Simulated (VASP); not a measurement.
# TlSbO2 (P1) in VASP: single point with r2SCAN

Aim: the single point of TlSbO2 with r2SCAN.

Program: VASP 6.6.1. These are calculated values, not measurements. Logs are shortened: lines on timing, memory, paths and dates and some standing lists are left out, and cuts for length are marked.

### Step 1. The cell of the first run

The typed cell holds 4 atoms: a = 6.828 Å, b = 6.828 Å, c = 6.828 Å, α = 30.03°, β = 30.03°, γ = 30.03°.

### Step 2. Single point, r2SCAN

Input file POSCAR:

```
TlSbO2
1.0
    1.7688980000      1.0212740000      6.5156340000
   -1.7688980000      1.0212740000      6.5156340000
    0.0000000000     -2.0425480000      6.5156340000
Tl Sb O
1 1 2
Direct
    0.9841493281     -0.0075398479      0.0262441178
    0.5286458113      0.5071239372      0.4717087256
    0.2444619860      0.2196504932      0.2228637996
    0.7733779352      0.7963374275      0.7592715018
```

Input file INCAR.step1:

```
SYSTEM = TlSbO2
ALGO = Normal
EDIFF = 1E-4
ENCUT = 520
GGA = PE
ISMEAR = -1
LASPH = .True.
LCHARG = .False.
LREAL = .False.
LWAVE = .True.
NBANDS = 23
NELM = 100
PREC = Accurate
SIGMA = 0.069
```

Input file INCAR.step2:

```
SYSTEM = TlSbO2
ALGO = Normal
EDIFF = 1E-7
ENCUT = 520
ISIF = 2
ISMEAR = -1
ISTART = 1
LASPH = .True.
LCHARG = .True.
LELF = .True.
LMIXTAU = .True.
LREAL = .False.
LVHAR = .True.
LWAVE = .False.
METAGGA = R2SCAN
NBANDS = 23
NELM = 100
PREC = Accurate
SIGMA = 0.069
```

Input file KPOINTS:

```
k-points
0
Gamma
  4 4 4
  0 0 0
```

Potentials or basis: VASP PAW PBE potentials, release 64 (Tl_d, Sb, O).

Started as:

```console
$ cat potpaw_PBE.64/Tl_d/POTCAR potpaw_PBE.64/Sb/POTCAR potpaw_PBE.64/O/POTCAR > POTCAR
$ cp INCAR.step1 INCAR
$ mpirun -np 1 vasp_std > vasp.out
$ cp INCAR.step2 INCAR
$ mpirun -np 1 vasp_std > vasp.out
```

OUTCAR:

```text
SYSTEM = TlSbO2
   EDIFF = 1E-7
   ENCUT = 520
   ISIF = 2
   ISMEAR = -1
   ISTART = 1
   LASPH = .True.
   LREAL = .False.
   METAGGA = R2SCAN
   NELM = 100
   PREC = Accurate

 ion  position               nearest neighbor table
   1  0.984  0.992  0.026-   3 2.83   4 2.86   3 2.90   3 2.97   4 2.98   4 3.01   2 3.73   2 3.80
                             2 3.85   2 3.85   2 3.89
   2  0.529  0.507  0.472-   4 2.31   4 2.32   3 2.32   3 2.33   3 2.42   4 2.43   1 3.73   1 3.80
                             1 3.85   1 3.85   1 3.89
   3  0.244  0.220  0.223-   2 2.32   2 2.33   2 2.42   1 2.83   1 2.90   1 2.97
   4  0.773  0.796  0.759-   2 2.31   2 2.32   2 2.43   1 2.86   1 2.98   1 3.01

  LATTYP: Found a trigonal (rhomboedric) cell.
 ALAT       =     6.8282858127
 COS(alpha) =     0.8657815078

  Lattice vectors:

 A1 = (   1.7688980000,   1.0212740000,   6.5156340000)
 A2 = (  -1.7688980000,   1.0212740000,   6.5156340000)
 A3 = (   0.0000000000,  -2.0425480000,   6.5156340000)

Analysis of symmetry for initial positions (statically):
=====================================================================
 Subroutine PRICEL returns:
 Original cell was already a primitive cell.

 Routine SETGRP: Setting up the symmetry group for a
 trigonal (rhombohedral) supercell.

 Subroutine GETGRP returns: Found  1 space group operations
 (whereof  1 operations were pure point group operations)
 out of a pool of 12 trial point group operations.

The static configuration has the point symmetry C_1 .

Analysis of symmetry for dynamics (positions and initial velocities):
=====================================================================
 Subroutine PRICEL returns:
 Original cell was already a primitive cell.

 Routine SETGRP: Setting up the symmetry group for a
 trigonal (rhombohedral) supercell.

 Subroutine GETGRP returns: Found  1 space group operations
 (whereof  1 operations were pure point group operations)
 out of a pool of 12 trial point group operations.

The dynamic configuration has the point symmetry C_1 .

 Subroutine INISYM returns: Found  1 space group operations
 (whereof  1 operations are pure point group operations),
 and found     1 'primitive' translations

----------------------------------------------------------------------------------------

                                     Primitive cell

  volume of cell :      70.6241

  direct lattice vectors                    reciprocal lattice vectors
     1.768898000  1.021274000  6.515634000     0.282661861  0.163194859  0.051159002
    -1.768898000  1.021274000  6.515634000    -0.282661861  0.163194859  0.051159002
     0.000000000 -2.042548000  6.515634000     0.000000000 -0.326389718  0.051159002

  length of vectors
     6.828285813  6.828285813  6.828285931     0.330374837  0.330374837  0.330374775

  position of ions in fractional coordinates (direct lattice)
     0.984149328  0.992460152  0.026244118
     0.528645811  0.507123937  0.471708726
     0.244461986  0.219650493  0.222863800
     0.773377935  0.796337427  0.759271502

  ion indices of the primitive-cell ions
   primitive index   ion index
                 1           1
                 2           2
                 3           3
                 4           4

----------------------------------------------------------------------------------------

 KPOINTS: k-points

Automatic generation of k-mesh.
 Grid dimensions read from file:
 generate k-points for:    4    4    4

 Generating k-lattice:

  Cartesian coordinates                     Fractional coordinates (reciprocal lattice)
     0.070665465  0.040798715  0.012789751     0.250000000  0.000000000  0.000000000
    -0.070665465  0.040798715  0.012789751     0.000000000  0.250000000  0.000000000
     0.000000000 -0.081597430  0.012789751     0.000000000  0.000000000  0.250000000

  Length of vectors
     0.082593709  0.082593709  0.082593694

  Shift w.r.t. Gamma in fractional coordinates (k-lattice)
     0.000000000  0.000000000  0.000000000

 Subroutine IBZKPT returns following result:
 ===========================================

 Found     36 irreducible k-points:

 Following reciprocal coordinates:
            Coordinates               Weight
  0.000000  0.000000  0.000000      1.000000
  0.250000  0.000000 -0.000000      2.000000
  0.000000  0.250000 -0.000000      2.000000
  0.000000  0.000000  0.250000      2.000000
  0.500000  0.000000 -0.000000      1.000000
  0.000000  0.500000 -0.000000      1.000000
[... 16 lines left out ...]
  0.250000  0.250000  0.250000      2.000000
  0.500000  0.250000  0.250000      2.000000
 [... further k-points ...]
   k-points           NKPTS =     36   k-points in BZ     NKDIM =     36   number of bands    NBANDS=     23
   number of dos      NEDOS =    301   number of ions     NIONS =      4
   total plane-waves  NPLWV = 157464
   dimension x,y,z NGX =    54 NGY =   54 NGZ =   54
   dimension x,y,z NGXF=   108 NGYF=  108 NGZF=  108
   ions per type =               1   1   2
   NGX,Y,Z   is equivalent  to a cutoff of  13.15, 13.15, 13.15 a.u.
   NGXF,Y,Z  is equivalent  to a cutoff of  26.29, 26.29, 26.29 a.u.
 SYSTEM =  TlSbO2
   PREC   = accura    normal or accurate (medium, high low for compatibility)
   ISTART =      1    job   : 0-new  1-cont  2-samecut
   ICHARG =      0    charge: 1-file 2-atom 10-const
   ISPIN  =      1    spin polarized calculation?
   LNONCOLLINEAR =      F non collinear calculations
   LSORBIT =      F    spin-orbit coupling
   LASPH  =      T    aspherical Exc in radial PAW
   ENCUT  =  520.0 eV  38.22 Ry    6.18 a.u.  12.70 12.70 12.70*2*pi/ulx,y,z
   NELM   =    100;   NELMIN=  2; NELMDL=  0     # of ELM steps
   EDIFF  = 0.1E-06   stopping-criterion for ELM
   LREAL  =      F    real-space projection
   EDIFFG = 0.1E-05   stopping-criterion for IOM
   NSW    =      0    number of steps for IOM
   IBRION =     -1    ionic relax: 0-MD 1-quasi-New 2-CG
   NFREE  =      0    steps in history (QN), initial steepest desc. (CG)
   ISIF   =      2    stress and relaxation
   ISYM   =      2    0-nonsym 1-usesym 2-fastsym
   POTIM  = 0.5000    time-step for ionic-motion
   TEBEG  =    0.0;   TEEND  =   0.0 temperature during run
   PSTRESS=    0.0 pullay stress
   NELECT =      30.0000    total number of electrons
   NUPDOWN=      -1.0000    fix difference up-down
   EMIN   =  10.00;   EMAX   =-10.00  energy-range for DOS
   EFERMI =   0.00;   METHOD = LEGACY
   ISMEAR =    -1;   SIGMA  =   0.07  broadening in eV -4-tet -1-fermi 0-gaus
   EFERMI_NEDOS =   21; number of points for ismear=-14 and -15
   IALGO  =     38    algorithm
   IMIX   =      4    mixing-type and parameters
     AMIX     =   0.40;   BMIX     =  1.00
     AMIX_MAG =   1.60;   BMIX_MAG =  1.00
  volume/ion in A,a.u.               =      17.66       119.15
  Fermi-wavevector in a.u.,A,eV,Ry     =   1.230640  2.325572 20.605670  1.514474
  Thomas-Fermi vector in A             =   2.365480
   LORBIT       =      0    0 simple, 1 ext, 2 COOP (PROOUT), +10 PAW based schemes
   METAGGA = R2SCAN    functional components
   LHFCALC =     F    Hartree Fock is set to
   AEXX    =    0.0000 exact exchange contribution
   IVDW    =     0    specifies the selected vdW correction
   LEPSILON=     F    determine dielectric tensor
   LRPA    =     F    only Hartree local field effects (RPA)
 non-spin polarized calculation
  energy-cutoff  :      520.00
  volume of cell :       70.62
 maximum number of plane-waves:      1945
 NGX is ok and might be reduce to    54
   NGX = 25   NGY = 25   NGZ = 25

 number of electron      30.0000000 magnetization

 Free energy of the ion-electron system (eV)
  ---------------------------------------------------
  ext. energy  EPLUGINS =         0.00000000
  ---------------------------------------------------
  free energy    TOTEN  =       -94.02093587 eV

  energy without entropy =      -93.99718433  energy(sigma->0) =      -94.00906010

 E-fermi :   6.4805     XC(G=0): -10.8556

 val. band max:        6.4457809977   @ k =  -0.0000  -0.2500   0.2500
 cond. band min:       6.4913625812   @ k =   0.0000   0.5000   0.5000
 fundamental gap:      0.0455815835
 Fermi energy:         6.4805429089

 k-point     1 :       0.0000    0.0000    0.0000
  band No.  band energies     occupation
      1     -13.5624      2.00000
      2     -12.5020      2.00000
      3      -5.4920      2.00000
      4      -5.4720      2.00000
      5      -5.4706      2.00000
      6      -5.1526      2.00000
[... 15 lines left out ...]
     22      17.0768      0.00000
     23      17.5786      0.00000

 k-point     2 :       0.2500    0.0000   -0.0000
  band No.  band energies     occupation
      1     -13.2006      2.00000
      2     -12.4102      2.00000
      3      -5.5639      2.00000
      4      -5.3083      2.00000
      5      -5.2853      2.00000
      6      -5.2449      2.00000
[... 15 lines left out ...]
     22      14.9325      0.00000
     23      17.2750      0.00000

 k-point     3 :       0.0000    0.2500   -0.0000
  band No.  band energies     occupation
      1     -13.2039      2.00000
      2     -12.3872      2.00000
      3      -5.5607      2.00000
      4      -5.3113      2.00000
      5      -5.2871      2.00000
      6      -5.2518      2.00000
[... 15 lines left out ...]
     22      14.7909      0.00000
     23      17.2701      0.00000

 k-point     4 :       0.0000    0.0000    0.2500
  band No.  band energies     occupation
      1     -13.2018      2.00000
      2     -12.4059      2.00000
      3      -5.5630      2.00000
      4      -5.3085      2.00000
      5      -5.2852      2.00000
      6      -5.2471      2.00000
[... 15 lines left out ...]
     22      14.9076      0.00000
     23      17.2628      0.00000

 k-point     5 :       0.5000    0.0000   -0.0000
  band No.  band energies     occupation
      1     -12.6895      2.00000
      2     -12.4230      2.00000
      3      -5.6489      2.00000
      4      -5.3621      2.00000
      5      -5.2164      2.00000
      6      -5.1482      2.00000
[... 434 lines left out ...]
 k-point    22 :       0.0000    0.5000    0.5000
  band No.  band energies     occupation
      1     -12.6770      2.00000
      2     -12.4360      2.00000
      3      -5.6535      2.00000
      4      -5.3418      2.00000
      5      -5.2127      2.00000
      6      -5.1762      2.00000
[... 15 lines left out ...]
     22      13.7114      0.00000
     23      16.0607      0.00000

 k-point    23 :       0.2500    0.2500    0.2500
  band No.  band energies     occupation
      1     -13.5480      2.00000
      2     -12.5220      2.00000
      3      -5.4911      2.00000
      4      -5.4723      2.00000
      5      -5.4707      2.00000
      6      -5.1524      2.00000
[... 15 lines left out ...]
     22      17.0210      0.00000
     23      17.8335      0.00000

 k-point    24 :       0.5000    0.2500    0.2500
  band No.  band energies     occupation
      1     -13.1908      2.00000
      2     -12.4211      2.00000
      3      -5.5690      2.00000
      4      -5.3078      2.00000
      5      -5.2854      2.00000
      6      -5.2562      2.00000
[... 15 lines left out ...]
     22      14.6067      0.00000
     23      18.3448      0.00000

 [... further k-points ...]
[... 5 lines left out ...]
  --------------------------------------------------------------------------------------
  -------------------------------------------------------------------------------------
  Total       -0.8194990     -0.9090897     -0.7232244     -0.0961300      0.1857735     -0.3721905
  in kB      -18.5911386    -20.6235928    -16.4070559     -2.1808030      4.2144554     -8.4435076
  external PRESSURE =     -18.5405958 kB  Pullay stress =       0.0000000 kB

 VOLUME and BASIS-vectors are now :
 -----------------------------------------------------------------------------
  energy-cutoff  :      520.00
  volume of cell :       70.62
      direct lattice vectors                 reciprocal lattice vectors
     1.768898000  1.021274000  6.515634000     0.282661861  0.163194859  0.051159002
    -1.768898000  1.021274000  6.515634000    -0.282661861  0.163194859  0.051159002
     0.000000000 -2.042548000  6.515634000     0.000000000 -0.326389718  0.051159002

 POSITION                                       TOTAL-FORCE (eV/Angst)
 -----------------------------------------------------------------------------------
     -0.01470      1.96505     13.04986         0.023690      0.044070      0.056499
      0.03807      0.09432      9.82218         0.121248      0.158343     -0.115958
      0.04389      0.01878      4.47609        -0.251091     -0.026632     -0.039657
     -0.04061      0.05226     15.17483         0.106153     -0.175782      0.099116
 -----------------------------------------------------------------------------------
    total drift:                               -0.000138     -0.000347      0.000063

  FREE ENERGIE OF THE ION-ELECTRON SYSTEM (eV)
  ---------------------------------------------------
  free  energy   TOTEN  =       -94.0209358715 eV

  energy  without entropy=      -93.9971843329  energy(sigma->0) =      -94.00906010
```

Wall time 7.5 min (1 thread of Intel Xeon 6975P-C (Granite Rapids), shared host); peak memory 0.46 GiB.

What came out:

```yaml
Free_energy: -94.0209 eV
Pressure: -1.9 GPa
Largest_force: 0.256 eV/Å
Band_gap_on_the_k_mesh: zero (band 15 reaches 6.45 eV, above the bottom of band 16 at 6.39 eV)
```

Forces on the atoms (eV/Å):
```
Tl   0.024  0.044  0.056
Sb   0.121  0.158 -0.116
O   -0.251 -0.027 -0.040
O    0.106 -0.176  0.099
```

Caveat: the k points lie up to 0.52 Å⁻¹ apart; the PAW data sets were made with another functional, which shifts forces and pressure a little; spin-orbit coupling is left out, which moves the levels of the heavy elements.
